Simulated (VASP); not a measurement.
Input of a VASP 6.6.1 run:

The input INCAR:

```
SYSTEM = Cu2O
ALGO     = Normal         ! electronic algorithm
EDIFF    = 1E-6           ! SCF threshold, eV
ENCUT    = 600            ! plane-wave cutoff, eV
GGA      = PE             ! functional
GGA_COMPAT= .False.      
ISIF     = 2              ! what is computed and relaxed
ISMEAR   = 0              ! smearing method
LASPH    = .True.         ! aspherical terms in the spheres
LCHARG   = .False.        ! write CHGCAR
LREAL    = .False.        ! projectors in reciprocal space
LWAVE    = .False.        ! write WAVECAR
NBANDS   = 37             ! bands
NELM     = 120            ! most SCF steps
PREC     = Accurate       ! precision mode
SIGMA    = 0.02           ! smearing width, eV
```

Contents of KPOINTS:

```
k-points
0
Gamma
  8 8 8
  0 0 0
```

File POSCAR:

```
Cu2O
1.0
    4.3412234553      0.0000000000      0.0000000000
    0.0000000000      4.2788817446      0.0000000000
    0.0000000000      0.0000000000      4.2788817446
Cu O
4 2
Direct
    0.2500000000      0.2500000000      0.2500000000
    0.2500000000      0.7500000000      0.7500000000
    0.7500000000      0.7500000000      0.2500000000
    0.7500000000      0.2500000000      0.7500000000
    0.0000000000      0.0000000000      0.0000000000
    0.5000000000      0.5000000000      0.5000000000
```

Potentials or basis: VASP PAW PBE potentials, release 64 (Cu, O).

The run is started by

```console
$ cat potpaw_PBE.64/Cu/POTCAR potpaw_PBE.64/O/POTCAR > POTCAR
$ mpirun -np 1 vasp_std > vasp.out
```

What does it give for the pressure?

0.5 GPa.

Estimate the band gap on the k mesh.

0.47 eV.

Stress tensor (GPa, compression positive):
```
0.36 0.00 0.00
0.00 0.61 0.00
0.00 0.00 0.61
```

Caveat: the cell differs from its parent crystal (uniaxial strain along a: +1.0 %, then relaxed in part); semilocal functionals underestimate gaps, and a narrow one can read as zero. A k mesh can miss the band edges.

The PBE single point behind this (6 atoms in its input) took 5.2 min of wall time on one MPI rank of virtual AMD Turin. The host was shared with other jobs.
